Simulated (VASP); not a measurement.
# TbSbO4 (Cmmm) in VASP: relaxation of cell and atoms with PBE

Aim: the relaxation of cell and atoms of TbSbO4 with PBE.

All numbers are computed with VASP 6.6.1; they aren't measurements. Logs are shortened: lines on timing, memory, paths and dates and some standing lists are left out, and cuts for length are marked.

### Step 1. The cell of the first run

The structure is orthorhombic, space group Cmmm (No. 65). The conventional cell has a = 5.890 Å, b = 6.150 Å, c = 4.308 Å, α = 90.00°, β = 90.00°, γ = 90.00°. Tb (site symmetry mmm) has 2 O at 2.07 Å within 2.7 Å. Sb (site symmetry mmm) has 8 O at 2.13 to 2.38 Å within 2.8 Å. Within 2.7 Å of O (site symmetry m2m) lie 5 O at 2.02 to 2.66 Å and 1 Tb at 2.07 Å and 2 Sb at 2.38 Å. O (site symmetry 2/m) has 2 Sb at 2.13 Å and 4 O at 2.66 Å within 2.8 Å.

The cell was generated, and may not be a known phase.

### Step 2. Relaxation of cell and atoms, PBE

Contents of INCAR:

```
SYSTEM = TbSbO4
  PREC = Accurate
  ENCUT = 600
  EDIFF = 1E-7
  ISMEAR = 0
  SIGMA = 0.1
  LREAL = .FALSE.
  LASPH = .TRUE.
  NELM = 200
  ALGO = Normal
  ISIF = 3
  LWAVE = .FALSE.
  LCHARG = .FALSE.
  GGA = PE
  IBRION = 2
  NSW = 100
  EDIFFG = -0.01
  GGA_COMPAT = .FALSE.
  NELMIN = 4
  LMAXMIX = 6
```

Contents of KPOINTS:

```
regular mesh
0
G
  10 10 10
  0 0 0
```

Contents of POSCAR:

```
TbSbO4
1.0
    2.9448963413     -3.0752333118      0.0000000000
    2.9448963413      3.0752333118      0.0000000000
    0.0000000000      0.0000000000      4.3082240520
Tb Sb O
1 1 4
Direct
    0.0000000000      0.0000000000      0.0000000000
    0.5000000000      0.5000000000      0.5000000000
    0.3358583207      0.6641416793      0.0000000000
    0.6641416793      0.3358583207      0.0000000000
    0.5000000000      0.0000000000      0.5000000000
    0.0000000000      0.5000000000      0.5000000000
```

Potentials or basis: VASP PAW PBE potentials, release 64 (Tb_3, Sb, O), 4f in core.

Launch:

```
$ cat potpaw_PBE.64/Tb_3/POTCAR potpaw_PBE.64/Sb/POTCAR potpaw_PBE.64/O/POTCAR > POTCAR
$ mpirun -np 1 vasp_std > vasp.out
```

OUTCAR:

```text
SYSTEM = TbSbO4
   PREC = Accurate
   ENCUT = 600
   EDIFF = 1E-7
   ISMEAR = 0
   LREAL = .FALSE.
   LASPH = .TRUE.
   NELM = 200
   ISIF = 3
   GGA = PE
   IBRION = 2
   NSW = 100
   EDIFFG = -0.01
   NELMIN = 4

 ion  position               nearest neighbor table
   1  0.000  0.000  0.000-   3 2.07   4 2.07   2 3.65   2 3.65   2 3.65   2 3.65   2 3.75   2 3.75
                             2 3.75   2 3.75
   2  0.500  0.500  0.500-   5 2.13   6 2.13   5 2.13   6 2.13   3 2.38   4 2.38   3 2.38   4 2.38
                             1 3.65   1 3.65   1 3.65   1 3.65   1 3.75   1 3.75   1 3.75   1 3.75
   3  0.336  0.664  0.000-   1 2.07   2 2.38   2 2.38
   4  0.664  0.336  0.000-   1 2.07   2 2.38   2 2.38
   5  0.500  0.000  0.500-   2 2.13   2 2.13
   6  0.000  0.500  0.500-   2 2.13   2 2.13

  LATTYP: Found a base centered orthorhombic cell.
 ALAT       =     5.8897926826
 B/A-ratio  =     1.0442585936
 C/A-ratio  =     0.7314729540

  Lattice vectors:

 A1 = (   2.9448963413,  -3.0752333118,   0.0000000000)
 A2 = (   2.9448963413,   3.0752333118,   0.0000000000)
 A3 = (   0.0000000000,   0.0000000000,   4.3082240520)

Analysis of symmetry for initial positions (statically):
=====================================================================
 Subroutine PRICEL returns:
 Original cell was already a primitive cell.

 Routine SETGRP: Setting up the symmetry group for a
 base centered orthorhombic supercell.

 Subroutine GETGRP returns: Found  8 space group operations
 (whereof  8 operations were pure point group operations)
 out of a pool of  8 trial point group operations.

The static configuration has the point symmetry D_2h.

Analysis of symmetry for dynamics (positions and initial velocities):
=====================================================================
 Subroutine PRICEL returns:
 Original cell was already a primitive cell.

 Routine SETGRP: Setting up the symmetry group for a
 base centered orthorhombic supercell.

 Subroutine GETGRP returns: Found  8 space group operations
 (whereof  8 operations were pure point group operations)
 out of a pool of  8 trial point group operations.

The dynamic configuration has the point symmetry D_2h.

 Subroutine INISYM returns: Found  8 space group operations
 (whereof  8 operations are pure point group operations),
 and found     1 'primitive' translations

----------------------------------------------------------------------------------------

                                     Primitive cell

  volume of cell :      78.0327

  direct lattice vectors                    reciprocal lattice vectors
     2.944896341 -3.075233312  0.000000000     0.169785263 -0.162589290  0.000000000
     2.944896341  3.075233312  0.000000000     0.169785263  0.162589290  0.000000000
     0.000000000  0.000000000  4.308224052     0.000000000  0.000000000  0.232114205

  length of vectors
     4.257872049  4.257872049  4.308224052     0.235079375  0.235079375  0.232114205

  position of ions in fractional coordinates (direct lattice)
     0.000000000  0.000000000  0.000000000
     0.500000000  0.500000000  0.500000000
     0.335858321  0.664141679  0.000000000
     0.664141679  0.335858321  0.000000000
     0.500000000  1.000000000  0.500000000
     1.000000000  0.500000000  0.500000000

  ion indices of the primitive-cell ions
   primitive index   ion index
                 1           1
                 2           2
                 3           3
                 4           4
                 5           5
                 6           6

----------------------------------------------------------------------------------------

 KPOINTS: regular mesh

Automatic generation of k-mesh.
 Grid dimensions read from file:
 generate k-points for:   10   10   10

 Generating k-lattice:

  Cartesian coordinates                     Fractional coordinates (reciprocal lattice)
     0.016978526 -0.016258929  0.000000000     0.100000000  0.000000000  0.000000000
     0.016978526  0.016258929  0.000000000     0.000000000  0.100000000  0.000000000
     0.000000000  0.000000000  0.023211420     0.000000000  0.000000000  0.100000000

  Length of vectors
     0.023507938  0.023507938  0.023211420

  Shift w.r.t. Gamma in fractional coordinates (k-lattice)
     0.000000000  0.000000000  0.000000000

 Subroutine IBZKPT returns following result:
 ===========================================

 Found    186 irreducible k-points:

 Following reciprocal coordinates:
            Coordinates               Weight
  0.000000  0.000000  0.000000      1.000000
  0.100000  0.000000  0.000000      4.000000
  0.200000  0.000000  0.000000      4.000000
  0.300000 -0.000000  0.000000      4.000000
  0.400000  0.000000  0.000000      4.000000
  0.500000 -0.000000  0.000000      2.000000
[... 16 lines left out ...]
  0.300000  0.300000  0.000000      2.000000
  0.400000  0.300000  0.000000      4.000000
 [... further k-points ...]
   k-points           NKPTS =    186   k-points in BZ     NKDIM =    186   number of bands    NBANDS=     23
   number of dos      NEDOS =    301   number of ions     NIONS =      6
   total plane-waves  NPLWV =  46656
   dimension x,y,z NGX =    36 NGY =   36 NGZ =   36
   dimension x,y,z NGXF=    72 NGYF=   72 NGZF=   72
   ions per type =               1   1   4
   NGX,Y,Z   is equivalent  to a cutoff of  14.06, 14.06, 13.89 a.u.
   NGXF,Y,Z  is equivalent  to a cutoff of  28.11, 28.11, 27.78 a.u.
 SYSTEM =  TbSbO4
   PREC   = accura    normal or accurate (medium, high low for compatibility)
   ISTART =      0    job   : 0-new  1-cont  2-samecut
   ICHARG =      2    charge: 1-file 2-atom 10-const
   ISPIN  =      1    spin polarized calculation?
   LNONCOLLINEAR =      F non collinear calculations
   LSORBIT =      F    spin-orbit coupling
   LASPH  =      T    aspherical Exc in radial PAW
   ENCUT  =  600.0 eV  44.10 Ry    6.64 a.u.   8.50  8.50  8.60*2*pi/ulx,y,z
   NELM   =    200;   NELMIN=  4; NELMDL= -5     # of ELM steps
   EDIFF  = 0.1E-06   stopping-criterion for ELM
   LREAL  =      F    real-space projection
   EDIFFG = -.1E-01   stopping-criterion for IOM
   NSW    =    100    number of steps for IOM
   IBRION =      2    ionic relax: 0-MD 1-quasi-New 2-CG
   NFREE  =      1    steps in history (QN), initial steepest desc. (CG)
   ISIF   =      3    stress and relaxation
   ISYM   =      2    0-nonsym 1-usesym 2-fastsym
   POTIM  = 0.5000    time-step for ionic-motion
   TEBEG  =    0.0;   TEEND  =   0.0 temperature during run
   PSTRESS=    0.0 pullay stress
   NELECT =      38.0000    total number of electrons
   NUPDOWN=      -1.0000    fix difference up-down
   EMIN   =  10.00;   EMAX   =-10.00  energy-range for DOS
   EFERMI =   0.00;   METHOD = LEGACY
   ISMEAR =     0;   SIGMA  =   0.10  broadening in eV -4-tet -1-fermi 0-gaus
   EFERMI_NEDOS =   21; number of points for ismear=-14 and -15
   IALGO  =     38    algorithm
   IMIX   =      4    mixing-type and parameters
     AMIX     =   0.40;   BMIX     =  1.00
     AMIX_MAG =   1.60;   BMIX_MAG =  1.00
  volume/ion in A,a.u.               =      13.01        87.77
  Fermi-wavevector in a.u.,A,eV,Ry     =   1.287984  2.433937 22.570754  1.658904
  Thomas-Fermi vector in A             =   2.419966
   LORBIT       =      0    0 simple, 1 ext, 2 COOP (PROOUT), +10 PAW based schemes
   GGA     = PE    functional components
   LHFCALC =     F    Hartree Fock is set to
   AEXX    =    0.0000 exact exchange contribution
   IVDW    =     0    specifies the selected vdW correction
   LEPSILON=     F    determine dielectric tensor
   LRPA    =     F    only Hartree local field effects (RPA)
 conjugate gradient relaxation of ions
 non-spin polarized calculation
 Gauss-broadening in eV      SIGMA  =   0.10
  energy-cutoff  :      600.00
  volume of cell :       78.03
 maximum number of plane-waves:      2628
 NGX is ok and might be reduce to    36
   NGX = 17   NGY = 17   NGZ = 17

--------------------------------------- Ionic step        1  -------------------------------------------

 number of electron      38.0000016 magnetization

 Free energy of the ion-electron system (eV)
  ---------------------------------------------------
  ext. energy  EPLUGINS =         0.00000000
  ---------------------------------------------------
  free energy    TOTEN  =       -36.73698579 eV

  energy without entropy =      -36.72776288  energy(sigma->0) =      -36.73237433

------------------------ aborting loop because EDIFF is reached ----------------------------------------

  FORCE on cell =-STRESS in cart. coord.  units (eV):
  Direction    XX          YY          ZZ          XY          YZ          ZX
  --------------------------------------------------------------------------------------
  -------------------------------------------------------------------------------------
  Total       -0.5422558     -0.3663782     -0.0377855     -0.0000000      0.0000000      0.0000000
  in kB      -11.1336729     -7.5225287     -0.7758179     -0.0000000      0.0000000      0.0000000
  external PRESSURE =      -6.4773398 kB  Pullay stress =       0.0000000 kB
[... 101 lines left out ...]
  FREE ENERGIE OF THE ION-ELECTRON SYSTEM (eV)
  ---------------------------------------------------
  free  energy   TOTEN  =       -36.7399659187 eV

  energy  without entropy=      -36.7304425717  energy(sigma->0) =      -36.73520425

[... ionic steps 4 to 8 ...]

--------------------------------------- Ionic step        9  -------------------------------------------

 number of electron      38.0000006 magnetization

------------------------ aborting loop because EDIFF is reached ----------------------------------------
[... 75 lines left out ...]
--------------------------------------- Ionic step       11  -------------------------------------------

 number of electron      38.0000004 magnetization

 Free energy of the ion-electron system (eV)
  ---------------------------------------------------
  ext. energy  EPLUGINS =         0.00000000
  ---------------------------------------------------
  free energy    TOTEN  =       -36.74211414 eV

  energy without entropy =      -36.73252451  energy(sigma->0) =      -36.73731932

 E-fermi :   5.7763     XC(G=0): -11.0222

 val. band max:        5.7758778263   @ k =   0.3000   0.1000   0.1000
 cond. band min:       5.7794385151   @ k =  -0.1000   0.1000   0.5000
 fundamental gap:      0.0035606888
 Fermi energy:         5.7763131936

 k-point     1 :       0.0000    0.0000    0.0000
  band No.  band energies     occupation
      1     -17.3006      2.00000
      2     -16.9803      2.00000
      3     -16.8884      2.00000
      4     -14.0271      2.00000
      5     -11.9560      2.00000
      6     -11.6740      2.00000
[... 613 lines left out ...]
     22       9.4572      0.00000
     23       9.7778      0.00000

 [... further k-points ...]

------------------------ aborting loop because EDIFF is reached ----------------------------------------

  FORCE on cell =-STRESS in cart. coord.  units (eV):
  Direction    XX          YY          ZZ          XY          YZ          ZX
  --------------------------------------------------------------------------------------
  -------------------------------------------------------------------------------------
  Total       -0.0067650      0.0541538      0.0068171      0.0000000      0.0000000      0.0000000
  in kB       -0.1395037      1.1167246      0.1405787      0.0000000      0.0000000      0.0000000
  external PRESSURE =       0.3725999 kB  Pullay stress =       0.0000000 kB
[... 21 lines left out ...]
  FREE ENERGIE OF THE ION-ELECTRON SYSTEM (eV)
  ---------------------------------------------------
  free  energy   TOTEN  =       -36.7421141360 eV

  energy  without entropy=      -36.7325245085  energy(sigma->0) =      -36.73731932

 reached required accuracy - stopping structural energy minimisation
```

It took 34 min on 1 thread of Intel Xeon Platinum 8488C (Sapphire Rapids), shared host; peak memory 0.52 GiB.

Results:

```
Free energy                           : -36.7421 eV
Relaxed volume                        : 12.95 Å³/atom
Relaxed cell                          : a = 4.232 Å, b = 4.232 Å, c = 4.345 Å, α = 90.00°, β = 90.00°, γ = 93.02°
Space group after relaxing (to 0.1 Å) : Cmmm (No. 65)
Energy gained by relaxing             : 0.9 meV/atom
Ionic steps                           : 11
Pressure after relaxing               : 0.0 GPa
Largest force after relaxing          : 0.006 eV/Å
Band gap on the k mesh                : zero (bands 19 and 20 overlap by 1.66 eV)
```

Forces in eV/Å, atoms in the order of the input:
```
Tb   0.000  0.000  0.000
Sb   0.000  0.000  0.000
O    0.000 -0.006  0.000
O    0.000  0.006  0.000
O    0.000  0.000  0.000
O    0.000  0.000  0.000
```

Stress tensor (GPa, compression positive):
```
-0.01  0.00  0.00
 0.00  0.11  0.00
 0.00  0.00  0.01
```

Step by step:
```tsv
step	energy change (eV)	largest force (eV/Å)	pressure (GPa)	volume (Å³)
1	0.0000	0.2165	-0.65	78.03
2	-0.0026	0.1037	0.41	77.44
3	-0.0030	0.0190	0.13	77.59
4	-0.0039	0.0494	-0.07	77.61
5	-0.0041	0.0724	-0.21	77.61
6	-0.0047	0.0271	-0.01	77.53
7	-0.0048	0.0034	0.09	77.49
8	-0.0047	0.0441	0.32	77.41
9	-0.0048	0.0112	0.17	77.47
10	-0.0050	0.0096	0.13	77.54
11	-0.0051	0.0064	0.04	77.70
```

Final structure:
```
Tb Sb O
1.0
     2.91240   -3.06987    0.00000
     2.91240    3.06987    0.00000
     0.00000    0.00000    4.34503
Tb Sb O
1 1 4
Direct
  0.00000 0.00000 0.00000
  0.50000 0.50000 0.50000
  0.33715 0.66285 0.00000
  0.66285 0.33715 0.00000
  0.50000 0.00000 0.50000
  0.00000 0.50000 0.50000
```

Levels at points of the mesh, in eV from the Fermi level:
| k point | band 15 | band 16 | band 17 | band 18 | band 19 | band 20 | band 21 | band 22 | band 23 |
| --- | --- | --- | --- | --- | --- | --- | --- | --- | --- |
| (0.00, 0.00, 0.00) | -2.92 | -2.67 | -2.55 | -2.11 | -1.42 | 0.63 | 1.78 | 2.88 | 3.03 |
| (0.50, 0.00, 0.00) | -2.94 | -1.96 | -1.84 | -1.69 | -1.26 | 0.67 | 2.82 | 3.09 | 3.87 |
| (0.50, 0.50, 0.00) | -3.26 | -1.92 | -0.95 | -0.61 | 0.53 | 2.52 | 3.24 | 3.69 | 4.18 |
| (0.00, 0.00, 0.50) | -2.73 | -2.60 | -1.60 | -0.88 | -0.62 | 0.62 | 3.32 | 4.14 | 5.00 |
| (0.50, 0.00, 0.50) | -2.51 | -1.85 | -1.83 | -1.56 | -1.14 | 1.11 | 3.60 | 3.82 | 4.13 |
| (0.50, 0.50, 0.50) | -2.38 | -1.71 | -1.31 | -1.27 | 0.61 | 1.31 | 2.17 | 3.13 | 4.18 |

Caveat: spin-orbit coupling is left out, which moves the levels of the heavy elements; the 4f electrons are frozen in the core, so they carry no moment and show no levels; the run has no spin polarisation. With open d or f shells a metallic result of PBE can be an artefact of self-interaction; +U or a hybrid may open a gap.
